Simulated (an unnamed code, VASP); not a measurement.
**Two plane-wave programs on SiC3**

```
Si C
1.0
     2.81527    1.62540    3.33800
    -2.81527    1.62540    3.33800
     0.00000   -3.25080    3.33800
Si C
2 6
Direct
  0.62273 0.62273 0.62273
  0.37727 0.37727 0.37727
  0.70914 0.14607 0.14607
  0.85393 0.29086 0.85393
  0.14607 0.70914 0.14607
  0.29086 0.85393 0.85393
  0.14607 0.14607 0.70914
  0.85393 0.85393 0.29086
```

Alike in both runs: functional PBE; k mesh 4 × 4 × 4; occupations gaussian, width 0.2 eV; no spin polarisation.

The unnamed code relaxed the structure, and its values are those at the end. VASP's run is a single point on that final structure, the one shown.

|  | VASP | unnamed code |
| --- | --- | --- |
| version | VASP 6.6.1 | unnamed code |
| potentials or method | VASP PAW PBE potentials, release 64 (Si, C) | scalar-relativistic, plane waves, PAW |
| plane-wave cutoff (eV) | 520 | 420 |
| valence electrons in the cell | 32 | 32 |

|  | VASP | unnamed code | unnamed code less VASP |
| --- | --- | --- | --- |
| gap on the k mesh at the Fermi level (eV) | 0.91 | 0.90 | -0.001 |
| least direct gap on the mesh (eV) | 1.74 | 1.74 | -0.003 |
| pressure (GPa) | 0.1 | -0.1 | -0.15 |
| rms of the force components (eV/Å) | 0.015 | 0.011 | -0.0042 |

Run times:

- unnamed code: 18 s of wall time on 1 thread of an Arm Neoverse V2, started by `dft run input.yaml --threads 1 --pin off --max-ram 2560MiB --backend cpu --events-out ev --progress --plain --runs-dir out`.

Each time is that of a single run on a host shared with other jobs, which can slow it. The unnamed code's time covers its whole relaxation, of 9 steps. The unnamed code was a development build.
